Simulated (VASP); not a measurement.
# TlBr (Pm-3m) in VASP: a series of runs, part 2 of 2

VASP 6.6.1.

## Step 4: Relaxation of cell and atoms, PBE, target pressure 20 GPa, at which the enthalpy is minimised

File INCAR:

```
SYSTEM = TlBr
PREC = Accurate ; ENCUT = 500
EDIFF = 1E-7 ; ISMEAR = -1
SIGMA = 0.05 ; LREAL = .FALSE.
LASPH = .TRUE. ; NELM = 120
ALGO = Normal ; ISIF = 3
LWAVE = .FALSE. ; LCHARG = .FALSE.
GGA = PE ; IBRION = 2
NSW = 80 ; EDIFFG = -0.01
PSTRESS = 200.0 ; GGA_COMPAT = .FALSE.
NELMIN = 4
```

File KPOINTS:

```
regular mesh
0
G
  7 7 7
  0 0 0
```

File POSCAR:

```
TlBr
1.0
    3.9800000000      0.0000000000      0.0000000000
    0.0000000000      3.9800000000      0.0000000000
    0.0000000000      0.0000000000      3.9800000000
Tl Br
1 1
Direct
    0.0000000000      0.0000000000      0.0000000000
    0.5000000000      0.5000000000      0.5000000000
```

Potentials or basis: VASP PAW PBE potentials, release 64 (Tl_d, Br).

Launch:

```
cat potpaw_PBE.64/Tl_d/POTCAR potpaw_PBE.64/Br/POTCAR > POTCAR
mpirun -np 1 vasp_std > vasp.out
```

OUTCAR:

```text
SYSTEM = TlBr
   PREC = Accurate
   ENCUT = 500
   EDIFF = 1E-7
   ISMEAR = -1
   LREAL = .FALSE.
   LASPH = .TRUE.
   NELM = 120
   ISIF = 3
   GGA = PE
   IBRION = 2
   NSW = 80
   EDIFFG = -0.01
   PSTRESS = 200.0
   NELMIN = 4

 ion  position               nearest neighbor table
   1  0.000  0.000  0.000-   2 3.45   2 3.45   2 3.45   2 3.45   2 3.45   2 3.45   2 3.45   2 3.45

   2  0.500  0.500  0.500-   1 3.45   1 3.45   1 3.45   1 3.45   1 3.45   1 3.45   1 3.45   1 3.45

  LATTYP: Found a simple cubic cell.
 ALAT       =     3.9800000000

  Lattice vectors:

 A1 = (   3.9800000000,   0.0000000000,   0.0000000000)
 A2 = (   0.0000000000,   3.9800000000,   0.0000000000)
 A3 = (   0.0000000000,   0.0000000000,   3.9800000000)

Analysis of symmetry for initial positions (statically):
=====================================================================
 Subroutine PRICEL returns:
 Original cell was already a primitive cell.

 Routine SETGRP: Setting up the symmetry group for a
 simple cubic supercell.

 Subroutine GETGRP returns: Found 48 space group operations
 (whereof 48 operations were pure point group operations)
 out of a pool of 48 trial point group operations.

The static configuration has the point symmetry O_h .

Analysis of symmetry for dynamics (positions and initial velocities):
=====================================================================
 Subroutine PRICEL returns:
 Original cell was already a primitive cell.

 Routine SETGRP: Setting up the symmetry group for a
 simple cubic supercell.

 Subroutine GETGRP returns: Found 48 space group operations
 (whereof 48 operations were pure point group operations)
 out of a pool of 48 trial point group operations.

The dynamic configuration has the point symmetry O_h .

 Subroutine INISYM returns: Found 48 space group operations
 (whereof 48 operations are pure point group operations),
 and found     1 'primitive' translations

[... 78 lines left out ...]
   NGXF,Y,Z  is equivalent  to a cutoff of  25.06, 25.06, 25.06 a.u.
 SYSTEM =  TlBr
   PREC   = accura    normal or accurate (medium, high low for compatibility)
   ISTART =      0    job   : 0-new  1-cont  2-samecut
   ICHARG =      2    charge: 1-file 2-atom 10-const
   ISPIN  =      1    spin polarized calculation?
   LNONCOLLINEAR =      F non collinear calculations
   LSORBIT =      F    spin-orbit coupling
   LASPH  =      T    aspherical Exc in radial PAW
   ENCUT  =  500.0 eV  36.75 Ry    6.06 a.u.   7.26  7.26  7.26*2*pi/ulx,y,z
   NELM   =    120;   NELMIN=  4; NELMDL= -5     # of ELM steps
   EDIFF  = 0.1E-06   stopping-criterion for ELM
   LREAL  =      F    real-space projection
   EDIFFG = -.1E-01   stopping-criterion for IOM
   NSW    =     80    number of steps for IOM
   IBRION =      2    ionic relax: 0-MD 1-quasi-New 2-CG
   NFREE  =      1    steps in history (QN), initial steepest desc. (CG)
   ISIF   =      3    stress and relaxation
   ISYM   =      2    0-nonsym 1-usesym 2-fastsym
   POTIM  = 0.5000    time-step for ionic-motion
   TEBEG  =    0.0;   TEEND  =   0.0 temperature during run
   PSTRESS=  200.0 pullay stress
   NELECT =      20.0000    total number of electrons
   NUPDOWN=      -1.0000    fix difference up-down
   EMIN   =  10.00;   EMAX   =-10.00  energy-range for DOS
   EFERMI =   0.00;   METHOD = LEGACY
   ISMEAR =    -1;   SIGMA  =   0.05  broadening in eV -4-tet -1-fermi 0-gaus
   EFERMI_NEDOS =   21; number of points for ismear=-14 and -15
   IALGO  =     38    algorithm
   IMIX   =      4    mixing-type and parameters
     AMIX     =   0.40;   BMIX     =  1.00
     AMIX_MAG =   1.60;   BMIX_MAG =  1.00
  volume/ion in A,a.u.               =      31.52       212.72
  Fermi-wavevector in a.u.,A,eV,Ry     =   1.116525  2.109926 16.961403  1.246628
  Thomas-Fermi vector in A             =   2.253140
   LORBIT       =      0    0 simple, 1 ext, 2 COOP (PROOUT), +10 PAW based schemes
   GGA     = PE    functional components
   LHFCALC =     F    Hartree Fock is set to
   AEXX    =    0.0000 exact exchange contribution
   IVDW    =     0    specifies the selected vdW correction
   LEPSILON=     F    determine dielectric tensor
   LRPA    =     F    only Hartree local field effects (RPA)
 conjugate gradient relaxation of ions
 non-spin polarized calculation
  energy-cutoff  :      500.00
  volume of cell :       63.04
 maximum number of plane-waves:      1614
 NGX is ok and might be reduce to    30
   NGX = 15   NGY = 15   NGZ = 15

--------------------------------------- Ionic step        1  -------------------------------------------

 number of electron      20.0000005 magnetization

 Free energy of the ion-electron system (eV)
  ---------------------------------------------------
  ext. energy  EPLUGINS =         0.00000000
  ---------------------------------------------------
  free energy    TOTEN  =        -5.53277447 eV

  energy without entropy =       -5.53277447  energy(sigma->0) =       -5.53277447

 E-fermi :   3.2346     XC(G=0):  -8.9696

 val. band max:        2.2189558171   @ k =   0.4286   0.0000   0.0000
 cond. band min:       4.5175427096   @ k =   0.4286   0.0000   0.0000
 fundamental gap:      2.2985868925
 Fermi energy:         3.2346379779
[... 912 lines left out ...]
--------------------------------------- Ionic step        7  -------------------------------------------

 number of electron      20.0000004 magnetization

 Free energy of the ion-electron system (eV)
  ---------------------------------------------------
  ext. energy  EPLUGINS =         0.00000000
  ---------------------------------------------------
  free energy    TOTEN  =        -4.65106648 eV

  energy without entropy =       -4.65106550  energy(sigma->0) =       -4.65106599

 E-fermi :   6.8573     XC(G=0): -10.6101

 val. band max:        6.3208147743   @ k =   0.4286   0.0000   0.0000
 cond. band min:       7.4406565773   @ k =   0.4286   0.4286   0.4286
 fundamental gap:      1.1198418030
 Fermi energy:         6.8573326398
[... 371 lines left out ...]
  energy  without entropy=       -4.6510654951  energy(sigma->0) =       -4.65106599

  enthalpy is  TOTEN    =         1.0187965962 eV   P V=        5.6698630764

 reached required accuracy - stopping structural energy minimisation
```

CONTCAR:

```text
TlBr
   1.00000000000000
     3.5679414524031072    0.0000000000000000    0.0000000000000000
    -0.0000000000000000    3.5679414524031072   -0.0000000000000000
     0.0000000000000000   -0.0000000000000000    3.5679414524031072
  Tl              Br
     1     1
Direct
     0.0000000000000000    0.0000000000000000    1.0000000000000000
     0.5000000000000000    0.5000000000000000    0.5000000000000000

  0.00000000E+00  0.00000000E+00  0.00000000E+00
  0.00000000E+00  0.00000000E+00  0.00000000E+00
```

Run time: 3.3 min. Hardware: 1 thread of Intel Xeon 8259CL, shared host; peak memory 0.16 GiB.

Results:

```yaml
Free_energy: -4.6511 eV
Relaxed_volume: 22.71 Å³/atom
Relaxed_cell: a = 3.568 Å, b = 3.568 Å, c = 3.568 Å, α = 90.00°, β = 90.00°, γ = 90.00°
Space_group_after_relaxing_to_0.1_Å: Pm-3m (No. 221)
Energy_change_on_relaxing_the_run_minimises_the_enthalpy: +440.9 meV/atom
Ionic_steps: 7
Pressure_after_relaxing: 20.0 GPa
Band_gap_on_the_k_mesh: 1.12 eV (least direct gap 1.90 eV)
```

The path:
```tsv
step	energy change (eV)	largest force (eV/Å)	pressure (GPa)	volume (Å³)
1	0.0000	0.0000	1.19	63.04
2	3.3439	0.0000	62.52	34.95
3	0.7971	0.0000	18.45	46.13
4	0.8634	0.0000	19.67	45.57
5	0.9024	0.0000	20.38	45.26
6	0.8623	0.0000	19.65	45.58
7	0.8817	0.0000	20.01	45.42
```

Final structure:
```
Tl Br
1.0
     3.56794    0.00000    0.00000
     0.00000    3.56794    0.00000
     0.00000    0.00000    3.56794
Tl Br
1 1
Direct
  0.00000 0.00000 0.00000
  0.50000 0.50000 0.50000
```

Caveat: the cell is relaxed towards a set pressure, so the run minimises the enthalpy, not the energy; the volume moved by over 15 % at a fixed basis, so the end points are rough; spin-orbit coupling is left out, which moves the levels of the heavy elements; an odd mesh through Γ misses points on the zone boundary, where band edges can lie.

## Step 5: Relaxation of cell and atoms, PBE, target pressure 30 GPa, at which the enthalpy is minimised

File INCAR:

```
  PREC = Accurate
  ENCUT = 500
  EDIFF = 1E-7
  ISMEAR = -1
  SIGMA = 0.05
  LREAL = F
  LASPH = T
  NELM = 120
  ALGO = Normal
  ISIF = 3
  LWAVE = F
  LCHARG = F
  GGA = PE
  IBRION = 2
  NSW = 80
  EDIFFG = -0.01
  PSTRESS = 300.0
  GGA_COMPAT = F
  NELMIN = 4
```

File KPOINTS:

```
regular mesh
0
Gamma
  7 7 7
```

POSCAR is that of step 4.

Launch:

```
cat potpaw_PBE.64/Tl_d/POTCAR potpaw_PBE.64/Br/POTCAR > POTCAR
mpirun -np 1 vasp_std > vasp.out
```

Run time: 5.6 min. Hardware: 1 thread of Intel Xeon 8259CL, shared host; peak memory 0.16 GiB.

Results (log left out):

- Free energy: -4.0977 eV
- Relaxed volume: 20.91 Å³/atom
- Relaxed cell: a = 3.471 Å, b = 3.471 Å, c = 3.471 Å, α = 90.00°, β = 90.00°, γ = 90.00°
- Space group after relaxing (to 0.1 Å): Pm-3m (No. 221)
- Energy change on relaxing (the run minimises the enthalpy): +717.6 meV/atom
- Ionic steps: 16
- Pressure after relaxing: 30.0 GPa
- Band gap on the k mesh: 0.67 eV (least direct gap 1.89 eV)

Step by step:
```
step  energy change (eV)  largest force (eV/Å)  pressure (GPa)  volume (Å³)
   1              0.0000                0.0000            1.19        63.04
   2             12.1300                0.0000          242.13        24.18
   3              1.0523                0.0000           23.10        44.15
   4              1.2602                0.0000           26.85        42.81
   5              1.4407                0.0000           30.08        41.80
   6              1.3727                0.0000           28.87        42.17
   7              1.3765                0.0000           28.94        42.15
   8              1.3880                0.0000           29.15        42.08
   9              1.3882                0.0000           29.15        42.08
  10              1.3888                0.0000           29.16        42.08
  11              1.3901                0.0000           29.18        42.07
  12              1.3927                0.0000           29.23        42.06
  13              1.3978                0.0000           29.32        42.03
  14              1.4081                0.0000           29.51        41.97
  15              1.4289                0.0000           29.89        41.86
  16              1.4351                0.0000           29.99        41.83
```

Final structure:
```
CELL_PARAMETERS angstrom
3.47124 0.00000 0.00000
0.00000 3.47124 0.00000
0.00000 0.00000 3.47124
ATOMIC_POSITIONS crystal
Tl 0.00000 0.00000 0.00000
Br 0.50000 0.50000 0.50000
```

Levels at points of the mesh, in eV from the valence-band top:
```tsv
k point	band 7	band 8	band 9	band 10	band 11	band 12	band 13	band 14
(0.00, 0.00, 0.00)	-5.32	-3.15	-3.15	-3.15	5.87	5.87	9.27	9.27
```

Caveat: the cell is relaxed towards a set pressure, so the run minimises the enthalpy, not the energy; the volume moved by over 15 % at a fixed basis, so the end points are rough; spin-orbit coupling is left out, which moves the levels of the heavy elements; an odd mesh through Γ misses points on the zone boundary, where band edges can lie.

## Step 6: Summary

```csv
cell,gap on the mesh (eV),pressure (GPa)
relaxed to 5 GPa,2.13,5.0
relaxed to 10 GPa,1.73,10.0
relaxed to 20 GPa,1.12,20.0
relaxed to 30 GPa,0.67,30.0
```

Alike in all rows: task relaxation of cell and atoms; level PBE; potentials or basis VASP PAW PBE potentials, release 64 (Tl_d, Br); no spin polarisation; k mesh 7 × 7 × 7; cutoff (eV) 500; smearing fermi-dirac 0.05 eV.

Caveats: the cell is relaxed towards a set pressure, so the run minimises the enthalpy, not the energy; spin-orbit coupling is left out, which moves the levels of the heavy elements; an odd mesh through Γ misses points on the zone boundary, where band edges can lie; the volume moved by over 15 % at a fixed basis, so the end points are rough (at least some runs).

Total energies depend on the potentials used, so only differences within one code and one set of settings carry meaning.
